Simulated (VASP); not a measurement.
A run of VASP 6.6.1 is set up as follows.

The input INCAR:

```
SYSTEM = Ti3O
PREC = Accurate
ENCUT = 520
EDIFF = 1E-6
ISMEAR = 0
SIGMA = 0.1
LREAL = .False.
LASPH = .True.
NELM = 60
ALGO = Normal
ISIF = 2
LWAVE = .False.
LCHARG = .False.
GGA = PS
NBANDS = 52
```

The input KPOINTS:

```
regular mesh
0
Gamma
  12 12 8
  0 0 0
```

The input POSCAR:

```
Ti3O
1.0
    5.1284236718      0.0000000000      0.0000000000
   -2.5642118359      4.4413451812      0.0000000000
    0.0000000000      0.0000000000      4.8542428262
Ti O
6 2
Direct
    0.0000000000      0.6717112703      0.7500000000
    0.0000000000      0.3282887297      0.2500000000
    0.6717112703      0.0000000000      0.7500000000
    0.6717112703      0.6717112703      0.2500000000
    0.3282887297      0.3282887297      0.7500000000
    0.3282887297      0.0000000000      0.2500000000
    0.0000000000      0.0000000000      0.5000000000
    0.0000000000      0.0000000000      0.0000000000
```

Potentials or basis: VASP PAW PBE potentials, release 64 (Ti_sv, O).

The run is started by

```console
$ cat potpaw_PBE.64/Ti_sv/POTCAR potpaw_PBE.64/O/POTCAR > POTCAR
$ mpirun -np 1 vasp_std > vasp.out
```

What does it give for the pressure?

-3.7 GPa.

Estimate the largest force.

0.048 eV/Å.

Predict the band gap on the k mesh.

zero (bands 42 and 43 overlap by 0.67 eV).

Stress tensor (GPa, compression positive):
```
-4.11  0.00  0.00
 0.00 -4.11  0.00
 0.00  0.00 -2.88
```

Caveat: the cell stands under tension; the PAW data sets were made with another functional, which shifts forces and pressure a little.

Cost: the PBEsol single point behind this (8 atoms in its input) took 7.2 min of wall time on one MPI rank of Intel Xeon 8481C. The host was shared, so the time is rough.
